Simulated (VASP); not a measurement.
# Mg3O2 (Pn-3m) in VASP: notebook

The runs below take Mg3O2 through single point, relaxation of cell and atoms, with PBE.

Program: VASP 6.6.1. These are calculated values, not measurements. Logs are shortened: lines on timing, memory, paths and dates and some standing lists are left out, and cuts for length are marked.

## 1. The cell of the first run

It takes space group Pn-3m (No. 224, cubic). Conventional cell: a = 5.271 Å, b = 5.271 Å, c = 5.271 Å, α = 90.00°, β = 90.00°, γ = 90.00°. Within 3.0 Å of Mg (site symmetry -42m) lie 4 O at 2.28 Å and 4 Mg at 2.64 Å. Within 3.0 Å of O (site symmetry -3m) lie 6 Mg at 2.28 Å.

The cell was generated, and may not be a known phase.

## 2. Single point, PBE

Contents of INCAR:

```
  PREC = Accurate
  ENCUT = 600
  EDIFF = 1E-6
  ISMEAR = 0
  SIGMA = 0.2
  LREAL = False
  LASPH = True
  NELM = 120
  ALGO = Normal
  ISIF = 2
  LWAVE = False
  LCHARG = False
  GGA = PE
  NBANDS = 29
  GGA_COMPAT = False
```

Contents of KPOINTS:

```
Automatic mesh
0
Gamma
  3 3 3
```

Contents of POSCAR:

```
Mg3O2
1.0
    5.2706995762      0.0000000000      0.0000000000
    0.0000000000      5.2706995762      0.0000000000
    0.0000000000      0.0000000000      5.2706995762
Mg O
6 4
Direct
    0.0000000000      0.5000000000      0.5000000000
    0.5000000000      0.0000000000      0.5000000000
    0.5000000000      0.5000000000      0.0000000000
    0.0000000000      0.5000000000      0.0000000000
    0.5000000000      0.0000000000      0.0000000000
    0.0000000000      0.0000000000      0.5000000000
    0.2500000000      0.2500000000      0.2500000000
    0.7500000000      0.7500000000      0.2500000000
    0.7500000000      0.2500000000      0.7500000000
    0.2500000000      0.7500000000      0.7500000000
```

Potentials or basis: VASP PAW PBE potentials, release 64 (Mg, O).

The run is started by

```
$ cat potpaw_PBE.64/Mg/POTCAR potpaw_PBE.64/O/POTCAR > POTCAR
$ mpirun -np 1 vasp_std > vasp.out
```

OUTCAR:

```text
PREC = Accurate
   ENCUT = 600
   EDIFF = 1E-6
   ISMEAR = 0
   LREAL = False
   LASPH = True
   NELM = 120
   ISIF = 2
   GGA = PE

 ion  position               nearest neighbor table
   1  0.000  0.500  0.500-   7 2.28   8 2.28   9 2.28  10 2.28   4 2.64   6 2.64   4 2.64   6 2.64

   2  0.500  0.000  0.500-   7 2.28   8 2.28   9 2.28  10 2.28   5 2.64   6 2.64   5 2.64   6 2.64

   3  0.500  0.500  0.000-   7 2.28   8 2.28   9 2.28  10 2.28   4 2.64   5 2.64   5 2.64   4 2.64

   4  0.000  0.500  0.000-   7 2.28   8 2.28   9 2.28  10 2.28   1 2.64   3 2.64   1 2.64   3 2.64

   5  0.500  0.000  0.000-   7 2.28   8 2.28   9 2.28  10 2.28   2 2.64   3 2.64   2 2.64   3 2.64

   6  0.000  0.000  0.500-   7 2.28   8 2.28   9 2.28  10 2.28   1 2.64   2 2.64   1 2.64   2 2.64

   7  0.250  0.250  0.250-   1 2.28   2 2.28   3 2.28   4 2.28   5 2.28   6 2.28
   8  0.750  0.750  0.250-   1 2.28   2 2.28   3 2.28   4 2.28   5 2.28   6 2.28
   9  0.750  0.250  0.750-   1 2.28   2 2.28   3 2.28   4 2.28   5 2.28   6 2.28
  10  0.250  0.750  0.750-   1 2.28   2 2.28   3 2.28   4 2.28   5 2.28   6 2.28

  LATTYP: Found a simple cubic cell.
 ALAT       =     5.2706995762

  Lattice vectors:

 A1 = (   5.2706995762,   0.0000000000,   0.0000000000)
 A2 = (   0.0000000000,   5.2706995762,   0.0000000000)
 A3 = (   0.0000000000,   0.0000000000,   5.2706995762)

Analysis of symmetry for initial positions (statically):
=====================================================================
 Subroutine PRICEL returns:
 Original cell was already a primitive cell.

 Routine SETGRP: Setting up the symmetry group for a
 simple cubic supercell.

 Subroutine GETGRP returns: Found 48 space group operations
 (whereof 24 operations were pure point group operations)
 out of a pool of 48 trial point group operations.

The static configuration has the point symmetry T_d .
 The point group associated with its full space group is O_h .

Analysis of symmetry for dynamics (positions and initial velocities):
=====================================================================
 Subroutine PRICEL returns:
 Original cell was already a primitive cell.

 Routine SETGRP: Setting up the symmetry group for a
 simple cubic supercell.

 Subroutine GETGRP returns: Found 48 space group operations
 (whereof 24 operations were pure point group operations)
 out of a pool of 48 trial point group operations.

The dynamic configuration has the point symmetry T_d .
 The point group associated with its full space group is O_h .

 Subroutine INISYM returns: Found 48 space group operations
 (whereof 24 operations are pure point group operations),
 and found     1 'primitive' translations

----------------------------------------------------------------------------------------

                                     Primitive cell

  volume of cell :     146.4215

  direct lattice vectors                    reciprocal lattice vectors
     5.270699576  0.000000000  0.000000000     0.189728135  0.000000000  0.000000000
     0.000000000  5.270699576  0.000000000     0.000000000  0.189728135  0.000000000
     0.000000000  0.000000000  5.270699576     0.000000000  0.000000000  0.189728135

  length of vectors
     5.270699576  5.270699576  5.270699576     0.189728135  0.189728135  0.189728135

  position of ions in fractional coordinates (direct lattice)
     0.000000000  0.500000000  0.500000000
     0.500000000  0.000000000  0.500000000
     0.500000000  0.500000000  0.000000000
     0.000000000  0.500000000  0.000000000
     0.500000000  0.000000000  0.000000000
     0.000000000  0.000000000  0.500000000
     0.250000000  0.250000000  0.250000000
     0.750000000  0.750000000  0.250000000
     0.750000000  0.250000000  0.750000000
     0.250000000  0.750000000  0.750000000

  ion indices of the primitive-cell ions
   primitive index   ion index
                 1           1
                 2           2
                 3           3
                 4           4
                 5           5
                 6           6
                 7           7
                 8           8
                 9           9
                10          10

----------------------------------------------------------------------------------------

 KPOINTS: Automatic mesh

Automatic generation of k-mesh.
 Grid dimensions read from file:
 generate k-points for:    3    3    3

 Generating k-lattice:

  Cartesian coordinates                     Fractional coordinates (reciprocal lattice)
     0.063242712  0.000000000  0.000000000     0.333333333  0.000000000  0.000000000
     0.000000000  0.063242712  0.000000000     0.000000000  0.333333333  0.000000000
     0.000000000  0.000000000  0.063242712     0.000000000  0.000000000  0.333333333

  Length of vectors
     0.063242712  0.063242712  0.063242712

  Shift w.r.t. Gamma in fractional coordinates (k-lattice)
     0.000000000  0.000000000  0.000000000

 Subroutine IBZKPT returns following result:
 ===========================================

 Found      4 irreducible k-points:

 Following reciprocal coordinates:
            Coordinates               Weight
  0.000000  0.000000  0.000000      1.000000
  0.333333  0.000000  0.000000      6.000000
  0.333333  0.333333  0.000000     12.000000
  0.333333  0.333333  0.333333      8.000000
   k-points           NKPTS =      4   k-points in BZ     NKDIM =      4   number of bands    NBANDS=     29
   number of dos      NEDOS =    301   number of ions     NIONS =     10
   total plane-waves  NPLWV =  74088
   dimension x,y,z NGX =    42 NGY =   42 NGZ =   42
   dimension x,y,z NGXF=    84 NGYF=   84 NGZF=   84
   ions per type =               6   4
   NGX,Y,Z   is equivalent  to a cutoff of  13.25, 13.25, 13.25 a.u.
   NGXF,Y,Z  is equivalent  to a cutoff of  26.49, 26.49, 26.49 a.u.
 SYSTEM =  unknown system
   PREC   = accura    normal or accurate (medium, high low for compatibility)
   ISTART =      0    job   : 0-new  1-cont  2-samecut
   ICHARG =      2    charge: 1-file 2-atom 10-const
   ISPIN  =      1    spin polarized calculation?
   LNONCOLLINEAR =      F non collinear calculations
   LSORBIT =      F    spin-orbit coupling
   LASPH  =      T    aspherical Exc in radial PAW
   ENCUT  =  600.0 eV  44.10 Ry    6.64 a.u.  10.53 10.53 10.53*2*pi/ulx,y,z
   NELM   =    120;   NELMIN=  2; NELMDL= -5     # of ELM steps
   EDIFF  = 0.1E-05   stopping-criterion for ELM
   LREAL  =      F    real-space projection
   EDIFFG = 0.1E-04   stopping-criterion for IOM
   NSW    =      0    number of steps for IOM
   IBRION =     -1    ionic relax: 0-MD 1-quasi-New 2-CG
   NFREE  =      0    steps in history (QN), initial steepest desc. (CG)
   ISIF   =      2    stress and relaxation
   ISYM   =      2    0-nonsym 1-usesym 2-fastsym
   POTIM  = 0.5000    time-step for ionic-motion
   TEBEG  =    0.0;   TEEND  =   0.0 temperature during run
   PSTRESS=    0.0 pullay stress
   NELECT =      36.0000    total number of electrons
   NUPDOWN=      -1.0000    fix difference up-down
   EMIN   =  10.00;   EMAX   =-10.00  energy-range for DOS
   EFERMI =   0.00;   METHOD = LEGACY
   ISMEAR =     0;   SIGMA  =   0.20  broadening in eV -4-tet -1-fermi 0-gaus
   EFERMI_NEDOS =   21; number of points for ismear=-14 and -15
   IALGO  =     38    algorithm
   IMIX   =      4    mixing-type and parameters
     AMIX     =   0.40;   BMIX     =  1.00
     AMIX_MAG =   1.60;   BMIX_MAG =  1.00
  volume/ion in A,a.u.               =      14.64        98.81
  Fermi-wavevector in a.u.,A,eV,Ry     =   1.025591  1.938085 14.311101  1.051836
  Thomas-Fermi vector in A             =   2.159439
   LORBIT       =      0    0 simple, 1 ext, 2 COOP (PROOUT), +10 PAW based schemes
   GGA     = PE    functional components
   LHFCALC =     F    Hartree Fock is set to
   AEXX    =    0.0000 exact exchange contribution
   IVDW    =     0    specifies the selected vdW correction
   LEPSILON=     F    determine dielectric tensor
   LRPA    =     F    only Hartree local field effects (RPA)
 non-spin polarized calculation
 Gauss-broadening in eV      SIGMA  =   0.20
  energy-cutoff  :      600.00
  volume of cell :      146.42
 maximum number of plane-waves:      4945
 NGX is ok and might be reduce to    42

 number of electron      36.0000009 magnetization

 Free energy of the ion-electron system (eV)
  ---------------------------------------------------
  ext. energy  EPLUGINS =         0.00000000
  ---------------------------------------------------
  free energy    TOTEN  =       -40.49777686 eV

  energy without entropy =      -40.35697935  energy(sigma->0) =      -40.42737811

 E-fermi :   4.4963     XC(G=0):  -9.2876

 val. band max:        4.3558447056   @ k =   0.3333   0.3333   0.0000
 cond. band min:       4.5597315571   @ k =   0.3333   0.3333   0.0000
 fundamental gap:      0.2038868515
 Fermi energy:         4.4962848398

 k-point     1 :       0.0000    0.0000    0.0000
  band No.  band energies     occupation
      1     -15.2223      2.00000
      2     -14.8621      2.00000
      3     -14.8621      2.00000
      4     -14.8621      2.00000
      5      -2.8315      2.00000
      6      -2.8315      2.00000
      7      -1.4023      2.00000
      8      -1.4023      2.00000
      9      -1.4023      2.00000
     10      -1.1593      2.00000
     11      -0.8425      2.00000
     12      -0.8425      2.00000
     13      -0.8425      2.00000
     14       0.0984      2.00000
     15       0.0984      2.00000
     16       0.0984      2.00000
     17       0.4680      2.00000
     18       3.7325      2.00000
     19       3.7325      2.00000
     20       3.7325      2.00000
     21       7.6850      0.00000
     22       7.6850      0.00000
     23       7.9293      0.00000
     24       7.9293      0.00000
     25       9.4450      0.00000
     26       9.5290      0.00000
     27       9.8158      0.00000
     28       9.8158      0.00000
     29       9.8158      0.00000

 k-point     2 :       0.3333    0.0000    0.0000
  band No.  band energies     occupation
      1     -15.1329      2.00000
      2     -14.9527      2.00000
      3     -14.8604      2.00000
      4     -14.8604      2.00000
      5      -2.5893      2.00000
      6      -2.5179      2.00000
      7      -1.8103      2.00000
      8      -1.7784      2.00000
      9      -1.4327      2.00000
     10      -1.4327      2.00000
     11      -0.9783      2.00000
     12      -0.9396      2.00000
     13      -0.9396      2.00000
     14      -0.4616      2.00000
     15       0.0150      2.00000
     16       0.0150      2.00000
     17       2.1310      2.00000
     18       3.6657      2.00000
     19       4.6171      0.39307
     20       4.6171      0.39307
     21       7.5631      0.00000
     22       7.6521      0.00000
     23       7.7015      0.00000
     24       8.0672      0.00000
     25       8.5061      0.00000
     26       8.5061      0.00000
     27       9.4693      0.00000
     28       9.5051      0.00000
     29      10.4455      0.00000

 k-point     3 :       0.3333    0.3333    0.0000
  band No.  band energies     occupation
      1     -15.0645      2.00000
      2     -14.9379      2.00000
      3     -14.9172      2.00000
      4     -14.8808      2.00000
      5      -2.6565      2.00000
      6      -2.3719      2.00000
      7      -2.3516      2.00000
      8      -1.9451      2.00000
      9      -1.4335      2.00000
     10      -1.3493      2.00000
     11      -1.0982      2.00000
     12      -0.8522      2.00000
     13      -0.7098      2.00000
     14      -0.6088      2.00000
     15       0.0372      2.00000
     16       0.1179      2.00000
     17       2.9595      2.00000
     18       4.3558      1.67932
     19       4.5597      0.65369
     20       5.2460      0.00000
     21       6.4034      0.00000
     22       6.7231      0.00000
     23       7.5813      0.00000
     24       7.9825      0.00000
     25       8.6714      0.00000
     26       8.7521      0.00000
     27       9.3410      0.00000
     28       9.5320      0.00000
     29       9.7180      0.00000

 k-point     4 :       0.3333    0.3333    0.3333
  band No.  band energies     occupation
      1     -15.0187      2.00000
      2     -14.9348      2.00000
      3     -14.9348      2.00000
      4     -14.9021      2.00000
      5      -2.8710      2.00000
      6      -2.8710      2.00000
      7      -2.7285      2.00000
      8      -1.4113      2.00000
      9      -1.2793      2.00000
     10      -1.2793      2.00000
     11      -1.0279      2.00000
     12      -0.8291      2.00000
     13      -0.8291      2.00000
     14      -0.1275      2.00000
     15       0.1340      2.00000
     16       0.1340      2.00000
     17       3.3600      2.00000
     18       4.6754      0.20544
     19       4.6754      0.20544
     20       5.3084      0.00000
     21       5.9575      0.00000
     22       5.9575      0.00000
     23       7.0379      0.00000
     24       8.1146      0.00000
     25       8.3280      0.00000
     26       8.3280      0.00000
     27       9.0523      0.00000
     28      10.2480      0.00000
     29      10.2481      0.00000

------------------------ aborting loop because EDIFF is reached ----------------------------------------

  FORCE on cell =-STRESS in cart. coord.  units (eV):
  Direction    XX          YY          ZZ          XY          YZ          ZX
  --------------------------------------------------------------------------------------
  -------------------------------------------------------------------------------------
  Total       -0.1666790     -0.1666790     -0.1666790      0.0000000      0.0000000      0.0000000
  in kB       -1.8238401     -1.8238401     -1.8238401      0.0000000      0.0000000      0.0000000
  external PRESSURE =      -1.8238401 kB  Pullay stress =       0.0000000 kB

 VOLUME and BASIS-vectors are now :
 -----------------------------------------------------------------------------
  energy-cutoff  :      600.00
  volume of cell :      146.42
      direct lattice vectors                 reciprocal lattice vectors
     5.270699576  0.000000000  0.000000000     0.189728135  0.000000000  0.000000000
     0.000000000  5.270699576  0.000000000     0.000000000  0.189728135  0.000000000
     0.000000000  0.000000000  5.270699576     0.000000000  0.000000000  0.189728135

 POSITION                                       TOTAL-FORCE (eV/Angst)
 -----------------------------------------------------------------------------------
      0.00000      2.63535      2.63535        -0.000000     -0.000000     -0.000000
      2.63535      0.00000      2.63535        -0.000000     -0.000000     -0.000000
      2.63535      2.63535      0.00000        -0.000000     -0.000000     -0.000000
      0.00000      2.63535      0.00000         0.000000     -0.000000     -0.000000
      2.63535      0.00000      0.00000        -0.000000     -0.000000     -0.000000
      0.00000      0.00000      2.63535        -0.000000     -0.000000     -0.000000
      1.31767      1.31767      1.31767        -0.000000      0.000000     -0.000000
      3.95302      3.95302      1.31767         0.000000      0.000000      0.000000
      3.95302      1.31767      3.95302        -0.000000     -0.000000      0.000000
      1.31767      3.95302      3.95302        -0.000000     -0.000000     -0.000000
 -----------------------------------------------------------------------------------
    total drift:                                0.000000      0.000000     -0.000000

  FREE ENERGIE OF THE ION-ELECTRON SYSTEM (eV)
  ---------------------------------------------------
  free  energy   TOTEN  =       -40.4977768633 eV

  energy  without entropy=      -40.3569793486  energy(sigma->0) =      -40.42737811
```

It took 31 s on 1 thread of Intel Xeon (Emerald Rapids), shared host; peak memory 0.24 GiB.

Results:

```yaml
Free_energy: -40.4978 eV
Pressure: -0.2 GPa
Band_gap_on_the_k_mesh: zero (bands 18 and 19 overlap by 0.94 eV)
```

Levels at points of the mesh, in eV from the Fermi level:
| k point | band 14 | band 15 | band 16 | band 17 | band 18 | band 19 | band 20 | band 21 | band 22 | band 23 |
| --- | --- | --- | --- | --- | --- | --- | --- | --- | --- | --- |
| (0.00, 0.00, 0.00) | -4.40 | -4.40 | -4.40 | -4.03 | -0.76 | -0.76 | -0.76 | 3.19 | 3.19 | 3.43 |

Caveat: the k points lie up to 0.40 Å⁻¹ apart, too coarse for converged energies and pressures of a metal.

## 3. Relaxation of cell and atoms, PBE

This run uses another cell than the first one, of 13.19 Å³/atom.

Contents of INCAR:

```
PREC = Accurate ; ENCUT = 600
EDIFF = 1E-7 ; ISMEAR = 0
SIGMA = 0.2 ; LREAL = False
LASPH = True ; NELM = 120
ALGO = Normal ; ISIF = 3
LWAVE = False ; LCHARG = False
GGA = PE ; IBRION = 2
NSW = 36 ; EDIFFG = -0.08
GGA_COMPAT = False ; NELMIN = 4
```

KPOINTS is that of step 2.

Changes to POSCAR since step 2:

```diff
@@ -2,5 +2,5 @@
 1.0
-    5.2706995762      0.0000000000      0.0000000000
-    0.0000000000      5.2706995762      0.0000000000
-    0.0000000000      0.0000000000      5.2706995762
+    5.0903643200      0.0000000000      0.0000000000
+    0.0000000000      5.0903643200      0.0000000000
+    0.0000000000      0.0000000000      5.0903643200
 Mg O
```

Potentials or basis: VASP PAW PBE potentials, release 64 (Mg, O).

The run is started by

```
$ cat potpaw_PBE.64/Mg/POTCAR potpaw_PBE.64/O/POTCAR > POTCAR
$ mpirun -np 1 vasp_std > vasp.out
```

It took 48 s on 1 thread of Intel Xeon 8481C, shared host; peak memory 0.26 GiB.

Results (log left out):

- Free energy: -40.4787 eV
- Relaxed volume: 14.40 Å³/atom
- Relaxed cell: a = 5.241 Å, b = 5.241 Å, c = 5.241 Å, α = 90.00°, β = 90.00°, γ = 90.00°
- Space group after relaxing (to 0.1 Å): Pn-3m (No. 224)
- Energy gained by relaxing: 29.3 meV/atom
- Ionic steps: 2
- Pressure after relaxing: 0.9 GPa
- Band gap on the k mesh: zero (bands 18 and 19 overlap by 1.01 eV)

Step by step:
```csv
step,energy change (eV),largest force (eV/Å),pressure (GPa),volume (Å³)
1,0.0000,0.0000,7.46,131.90
2,-0.2932,0.0000,0.86,143.97
```

Final structure:
```cif
data_structure
_symmetry_space_group_name_H-M 'P 1'
_symmetry_Int_Tables_number 1
_cell_length_a 5.2412
_cell_length_b 5.2412
_cell_length_c 5.2412
_cell_angle_alpha 90.000
_cell_angle_beta 90.000
_cell_angle_gamma 90.000
_cell_volume 143.97
loop_
_atom_site_label
_atom_site_type_symbol
_atom_site_fract_x
_atom_site_fract_y
_atom_site_fract_z
_atom_site_occupancy
Mg1 Mg 0.00000 0.50000 0.50000 1
Mg2 Mg 0.50000 0.00000 0.50000 1
Mg3 Mg 0.50000 0.50000 0.00000 1
Mg4 Mg 0.00000 0.50000 0.00000 1
Mg5 Mg 0.50000 0.00000 0.00000 1
Mg6 Mg 0.00000 0.00000 0.50000 1
O1 O 0.25000 0.25000 0.25000 1
O2 O 0.75000 0.75000 0.25000 1
O3 O 0.75000 0.25000 0.75000 1
O4 O 0.25000 0.75000 0.75000 1
```

Levels at points of the mesh, in eV from the Fermi level:
| k point | band 16 | band 17 | band 18 | band 19 | band 20 | band 21 |
| --- | --- | --- | --- | --- | --- | --- |
| (0.00, 0.00, 0.00) | -4.48 | -4.03 | -0.80 | -0.80 | -0.80 | 3.27 |

Caveat: the k points lie up to 0.40 Å⁻¹ apart in the final cell, too coarse for converged energies and pressures of a metal.

The gap in the log of VASP goes by the Fermi energy; the results here count the filled bands.